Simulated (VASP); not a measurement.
## BaTiO3: single point with PBEsol

The system is BaTiO3.

```
Ba Ti O
1.0
     3.94992    0.00000    0.00000
     0.00000    2.82845    2.83866
     0.00000   -2.82845    2.83866
Ba Ti O
1 1 3
Direct
  0.00000 0.00363 0.00363
  0.50000 0.51648 0.51648
  0.50000 0.98148 0.49032
  0.50000 0.49032 0.98148
  0.00000 0.48799 0.48799
```

| Quantity | Value |
| --- | --- |
| Program | VASP 6.6.1 |
| Task | single point |
| Functional | PBEsol |
| Potentials or basis | VASP PAW PBE potentials, release 64 (Ba_sv, Ti_sv, O_h) |
| Cutoff | 1340 eV |
| k mesh | 6 × 6 × 6 |
| Occupations | gaussian, width 0.02 eV |
| Spin | no spin polarisation |
| Dipole correction | no |
| Further INCAR settings | ALGO = Normal; EDIFF = 1e-06; NBANDS = 28 |

The pressure is 1.7 GPa, the largest force is 0.039 eV/Å and the band gap on the k mesh is 2.09 eV (least direct gap 2.44 eV).

Forces in eV/Å, atoms in the order of the input:
```
Ba   0.000  0.000 -0.039
Ti   0.000  0.000 -0.023
O    0.000  0.001  0.021
O    0.000 -0.001  0.021
O    0.000  0.000  0.021
```

Levels at points of the mesh, in eV from the valence-band top:
| k point | band 18 | band 19 | band 20 | band 21 | band 22 | band 23 |
| --- | --- | --- | --- | --- | --- | --- |
| (0.00, 0.00, 0.00) | -0.45 | -0.44 | -0.35 | 2.09 | 2.28 | 2.35 |
| (0.50, 0.00, 0.00) | -1.65 | -1.11 | -0.98 | 2.48 | 3.71 | 3.86 |
| (0.00, 0.50, 0.00) | -1.76 | -0.91 | -0.77 | 2.33 | 3.76 | 3.78 |
| (0.50, 0.50, 0.00) | -0.93 | -0.91 | -0.09 | 3.80 | 3.81 | 4.17 |
| (0.00, 0.50, 0.50) | -0.91 | -0.86 | -0.23 | 3.76 | 3.80 | 4.11 |
| (0.50, 0.50, 0.50) | -0.14 | -0.02 | 0.00 | 4.35 | 4.38 | 4.47 |

It took 6.8 min on 1 thread of AMD EPYC 7R43 64-Core Processor (Zen 3) (shared host), peak memory 0.55 GiB.

Caveat: the PAW data sets were made with another functional, which shifts forces and pressure a little; spin-orbit coupling is left out, which moves the levels of the heavy elements. A k mesh can miss the band edges.
